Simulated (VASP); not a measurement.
## TiO2: single point with PBE+D3(BJ)

TiO2, a slab with vacuum:

```
Ti O
1.0
     2.82800    0.00000    0.00000
    -1.41400    2.44912    0.00000
     0.00000    0.00000   32.00000
Ti O
1 2
Cartesian
  0.0000 0.0000 16.0000
  0.0000 1.6327 16.9900
  1.4140 0.8164 15.0100
```

```json
{
  "Program": "VASP 6.6.1",
  "Task": "single point",
  "Functional": "PBE",
  "Dispersion": "D3(BJ)",
  "Potentials or basis": "VASP PAW PBE potentials, release 64 (Ti_sv, O)",
  "Cutoff": "520 eV",
  "k mesh": "9 × 9 × 1",
  "Occupations": "gaussian, width 0.02 eV",
  "Spin": "no spin polarisation",
  "Dipole correction": "yes",
  "Further INCAR settings": "ALGO = Normal; EDIFF = 1e-06; NBANDS = 19; NELMDL = -8"
}
```

```
Largest force              : 1.076 eV/Å
Band gap on the k mesh     : 3.17 eV
Dispersion energy per atom : -0.151 eV
```

Forces in eV/Å, atoms in the order of the input:
```
Ti   0.000  0.000  0.000
O    0.000  0.000  1.076
O    0.000  0.000 -1.076
```

Levels at points of the mesh, in eV from the valence-band top:
```tsv
k point	band 10	band 11	band 12	band 13	band 14	band 15
(0.00, 0.00, 0.00)	-0.81	0.00	0.00	3.17	3.17	4.99
```

Run time: 2.2 min on 1 thread of Intel(R) Xeon(R) Processor (Emerald Rapids) (shared host), peak memory 0.39 GiB.
